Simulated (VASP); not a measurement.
C5N3, 8 atoms in the cell. Symmetry: P-62m, No. 189, hexagonal system. The conventional cell has a = 5.892 Å, b = 5.892 Å, c = 3.274 Å, α = 90.00°, β = 90.00°, γ = 120.00°. Within 3.1 Å of C (site symmetry m2m) lie 4 C at 2.33 to 2.34 Å and 6 N at 2.46 to 2.95 Å. C (site symmetry -6) has 3 C at 2.33 Å and 6 N at 2.51 Å within 3.1 Å. Within 3.3 Å of N (site symmetry m2m) lie 10 C at 2.46 to 2.95 Å and 6 N at 3.27 to 3.30 Å. The cell was generated, and may not be a known phase.

```yaml
Program: VASP 6.6.1
Task: single point
Functional: PBE
Potentials_or_basis: VASP PAW PBE potentials, release 64 (C, N)
Cutoff: 600 eV
k_mesh: 3 × 3 × 6
Occupations: gaussian, width 0.1 eV
Spin: collinear spin, ferromagnetic start
Starting_moments: "[1.0, 1.0, 1.0, 1.0, 1.0, 1.0, 1.0, 1.0] μB"
Dipole_correction: no
Further_INCAR_settings: ALGO = Normal; EDIFF = 1e-06; NBANDS = 32
```

Potentials or basis: VASP PAW PBE potentials, release 64 (C, N).

Run with:

```sh
$ cat potpaw_PBE.64/C/POTCAR potpaw_PBE.64/N/POTCAR > POTCAR
$ mpirun -np 1 vasp_std > vasp.out
```

Hardware: 1 thread of Intel(R) Xeon(R) Platinum 8259CL CPU @ 2.50GHz (Skylake/Cascade Lake), on a shared host.

Problem. Estimate the wall time of this run.

Solution. Run time: 90 s on 1 thread of Intel(R) Xeon(R) Platinum 8259CL CPU @ 2.50GHz (Skylake/Cascade Lake), on a shared host, peak memory 0.31 GiB. Counts: scf iterations 18, k points 12.
